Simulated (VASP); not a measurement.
# GaO3 (R-3c) in VASP: single point with PBE

Aim: the single point of GaO3 with PBE.

Everything below comes from runs of VASP 6.6.1. Logs are shortened: lines on timing, memory, paths and dates and some standing lists are left out, and cuts for length are marked.

### 1 The cell of the first run

Symmetry: R-3c, No. 167, trigonal system. The conventional cell has a = 4.168 Å, b = 4.168 Å, c = 15.893 Å, α = 90.00°, β = 90.00°, γ = 120.00°. Ga (site symmetry -3) has 6 O at 1.99 Å within 2.6 Å. Within 2.6 Å of O (site symmetry 2) lie 2 Ga at 1.99 Å and 6 O at 2.10 to 2.58 Å.

The cell was generated, and may not be a known phase.

### 2 Single point, PBE

Input file INCAR:

```
SYSTEM = GaO3
PREC = Accurate ; ENCUT = 600
EDIFF = 1E-6 ; ISMEAR = 0
SIGMA = 0.2 ; LREAL = .FALSE.
LASPH = .TRUE. ; NELM = 120
ALGO = Normal ; ISIF = 2
LWAVE = .FALSE. ; LCHARG = .TRUE.
GGA = PE ; LELF = .TRUE.
LVHAR = .TRUE. ; NBANDS = 41
GGA_COMPAT = .FALSE.
```

Input file KPOINTS:

```
Automatic mesh
0
G
  4 4 4
  0 0 0
```

Input file POSCAR:

```
GaO3
1.0
    2.0837673151      1.2030636223      5.2975123264
   -2.0837673151      1.2030636223      5.2975123264
    0.0000000000     -2.4061272386      5.2975123278
Ga O
2 6
Direct
    0.0000000000      0.0000000000      0.0000000000
    0.5000000000      0.5000000000      0.5000000000
    0.9596243751      0.2500000000      0.5403756249
    0.2500000000      0.5403756249      0.9596243751
    0.4596243751      0.0403756249      0.7500000000
    0.7500000000      0.4596243751      0.0403756249
    0.0403756249      0.7500000000      0.4596243751
    0.5403756249      0.9596243751      0.2500000000
```

Potentials or basis: VASP PAW PBE potentials, release 64 (Ga_d, O).

Started as:

```sh
cat potpaw_PBE.64/Ga_d/POTCAR potpaw_PBE.64/O/POTCAR > POTCAR
mpirun -np 1 vasp_std > vasp.out
```

OUTCAR:

```text
SYSTEM = GaO3
   PREC = Accurate
   ENCUT = 600
   EDIFF = 1E-6
   ISMEAR = 0
   LREAL = .FALSE.
   LASPH = .TRUE.
   NELM = 120
   ISIF = 2
   GGA = PE

 ion  position               nearest neighbor table
   1  0.000  0.000  0.000-   5 1.99   8 1.99   6 1.99   4 1.99   7 1.99   3 1.99
   2  0.500  0.500  0.500-   5 1.99   8 1.99   7 1.99   3 1.99   4 1.99   6 1.99
   3  0.960  0.250  0.540-   2 1.99   1 1.99
   4  0.250  0.540  0.960-   1 1.99   2 1.99
   5  0.460  0.040  0.750-   1 1.99   2 1.99
   6  0.750  0.460  0.040-   1 1.99   2 1.99
   7  0.040  0.750  0.460-   2 1.99   1 1.99
   8  0.540  0.960  0.250-   1 1.99   2 1.99

  LATTYP: Found a trigonal (rhomboedric) cell.
 ALAT       =     5.8183404121
 COS(alpha) =     0.7434747111

  Lattice vectors:

 A1 = (   2.0837673151,   1.2030636223,   5.2975123264)
 A2 = (  -2.0837673151,   1.2030636223,   5.2975123264)
 A3 = (   0.0000000000,  -2.4061272386,   5.2975123278)

Analysis of symmetry for initial positions (statically):
=====================================================================
 Subroutine PRICEL returns:
 Original cell was already a primitive cell.

 Routine SETGRP: Setting up the symmetry group for a
 trigonal (rhombohedral) supercell.

 Subroutine GETGRP returns: Found 12 space group operations
 (whereof  6 operations were pure point group operations)
 out of a pool of 12 trial point group operations.

The static configuration has the point symmetry S_6 .
 The point group associated with its full space group is D_3d.

Analysis of symmetry for dynamics (positions and initial velocities):
=====================================================================
 Subroutine PRICEL returns:
 Original cell was already a primitive cell.

 Routine SETGRP: Setting up the symmetry group for a
 trigonal (rhombohedral) supercell.

 Subroutine GETGRP returns: Found 12 space group operations
 (whereof  6 operations were pure point group operations)
 out of a pool of 12 trial point group operations.

The dynamic configuration has the point symmetry S_6 .
 The point group associated with its full space group is D_3d.

 Subroutine INISYM returns: Found 12 space group operations
 (whereof  6 operations are pure point group operations),
 and found     1 'primitive' translations

----------------------------------------------------------------------------------------
[... 91 lines left out ...]
   ENCUT  =  600.0 eV  44.10 Ry    6.64 a.u.  11.62 11.62 11.62*2*pi/ulx,y,z
   NELM   =    120;   NELMIN=  2; NELMDL= -5     # of ELM steps
   EDIFF  = 0.1E-05   stopping-criterion for ELM
   LREAL  =      F    real-space projection
[... 7 lines left out ...]
   TEBEG  =    0.0;   TEEND  =   0.0 temperature during run
   PSTRESS=    0.0 pullay stress
   NELECT =      62.0000    total number of electrons
   NUPDOWN=      -1.0000    fix difference up-down
   EMIN   =  10.00;   EMAX   =-10.00  energy-range for DOS
   EFERMI =   0.00;   METHOD = LEGACY
   ISMEAR =     0;   SIGMA  =   0.20  broadening in eV -4-tet -1-fermi 0-gaus
   EFERMI_NEDOS =   21; number of points for ismear=-14 and -15
   IALGO  =     38    algorithm
   IMIX   =      4    mixing-type and parameters
     AMIX     =   0.40;   BMIX     =  1.00
     AMIX_MAG =   1.60;   BMIX_MAG =  1.00
  volume/ion in A,a.u.               =       9.96        67.22
  Fermi-wavevector in a.u.,A,eV,Ry     =   1.505746  2.845447 30.848094  2.267271
  Thomas-Fermi vector in A             =   2.616554
   LORBIT       =      0    0 simple, 1 ext, 2 COOP (PROOUT), +10 PAW based schemes
   GGA     = PE    functional components
   LHFCALC =     F    Hartree Fock is set to
   AEXX    =    0.0000 exact exchange contribution
   IVDW    =     0    specifies the selected vdW correction
   LEPSILON=     F    determine dielectric tensor
   LRPA    =     F    only Hartree local field effects (RPA)
 non-spin polarized calculation
 Gauss-broadening in eV      SIGMA  =   0.20
  energy-cutoff  :      600.00
  volume of cell :       79.68
 maximum number of plane-waves:      2679
 NGX is ok and might be reduce to    48

 number of electron      62.0000002 magnetization

 Free energy of the ion-electron system (eV)
  ---------------------------------------------------
  ext. energy  EPLUGINS =         0.00000000
  ---------------------------------------------------
  free energy    TOTEN  =       -36.54772079 eV

  energy without entropy =      -36.37463014  energy(sigma->0) =      -36.46117547

 E-fermi :   2.8776     XC(G=0): -11.4916

 val. band max:        2.8558103052   @ k =  -0.2500   0.5000   0.2500
 cond. band min:       2.8810543052   @ k =   0.5000   0.2500   0.2500
 fundamental gap:      0.0252440000
 Fermi energy:         2.8775608939

 k-point     1 :       0.0000    0.0000    0.0000
  band No.  band energies     occupation
      1     -16.7738      2.00000
      2     -15.7610      2.00000
      3     -13.8231      2.00000
      4     -13.8231      2.00000
      5     -13.2245      2.00000
      6     -13.2245      2.00000
[... 561 lines left out ...]
     40      14.3592      0.00000
     41      15.7186      0.00000

------------------------ aborting loop because EDIFF is reached ----------------------------------------

  FORCE on cell =-STRESS in cart. coord.  units (eV):
  Direction    XX          YY          ZZ          XY          YZ          ZX
  --------------------------------------------------------------------------------------
  -------------------------------------------------------------------------------------
  Total        0.1373173      0.1373173      0.6468915      0.0000000      0.0000000      0.0000000
  in kB        2.7610527      2.7610527     13.0071159      0.0000000      0.0000000      0.0000000
  external PRESSURE =       6.1764071 kB  Pullay stress =       0.0000000 kB

 VOLUME and BASIS-vectors are now :
 -----------------------------------------------------------------------------
  energy-cutoff  :      600.00
  volume of cell :       79.68
      direct lattice vectors                 reciprocal lattice vectors
     2.083767315  1.203063622  5.297512326     0.239950016  0.138535206  0.062922616
    -2.083767315  1.203063622  5.297512326    -0.239950016  0.138535206  0.062922616
     0.000000000 -2.406127239  5.297512328     0.000000000 -0.277070412  0.062922616

 POSITION                                       TOTAL-FORCE (eV/Angst)
 -----------------------------------------------------------------------------------
      0.00000      0.00000      0.00000         0.000000      0.000000      0.000000
      0.00000      0.00000      7.94627         0.000000      0.000000      0.000000
      1.47869      0.15504      9.27065         0.025588      0.044320     -0.000000
     -0.60508     -1.35811      9.27065         0.025588     -0.044320      0.000000
      0.87362     -1.20306      6.62189         0.051176      0.000000     -0.000000
      0.60508      1.35811      6.62189        -0.025588      0.044320     -0.000000
     -1.47869     -0.15504      6.62189        -0.025588     -0.044320      0.000000
     -0.87362      1.20306      9.27065        -0.051176      0.000000      0.000000
 -----------------------------------------------------------------------------------
    total drift:                               -0.000000      0.000000     -0.000000

  FREE ENERGIE OF THE ION-ELECTRON SYSTEM (eV)
  ---------------------------------------------------
  free  energy   TOTEN  =       -36.5477207920 eV

  energy  without entropy=      -36.3746301439  energy(sigma->0) =      -36.46117547
```

stdout:

```text
POSCAR found type information on POSCAR GaO
 POSCAR found :  2 types and       8 ions
 scaLAPACK will be used
 LDA part: xc-table for (Slater+PW92), standard interpolation
 POSCAR, INCAR and KPOINTS ok, starting setup
 FFT: planning ... GRIDC
 FFT: planning ... GRID_SOFT
 FFT: planning ... GRID
 WAVECAR not read
 entering main loop
```

Wall time 70 s (1 thread of Intel Xeon (Emerald Rapids), shared host); peak memory 0.33 GiB.

Results:

* Free energy: -36.5477 eV
* Pressure: 0.6 GPa
* Largest force: 0.051 eV/Å
* Band gap on the k mesh: zero (bands 31 and 32 overlap by 1.21 eV)

Forces on the atoms (eV/Å):
```
Ga   0.000  0.000  0.000
Ga   0.000  0.000  0.000
O    0.026  0.044  0.000
O    0.026 -0.044  0.000
O    0.051  0.000  0.000
O   -0.026  0.044  0.000
O   -0.026 -0.044  0.000
O   -0.051  0.000  0.000
```

Caveat: the k points lie up to 0.45 Å⁻¹ apart, too coarse for converged energies and pressures of a metal.

The gap in the log of VASP goes by the Fermi energy; the results here count the filled bands.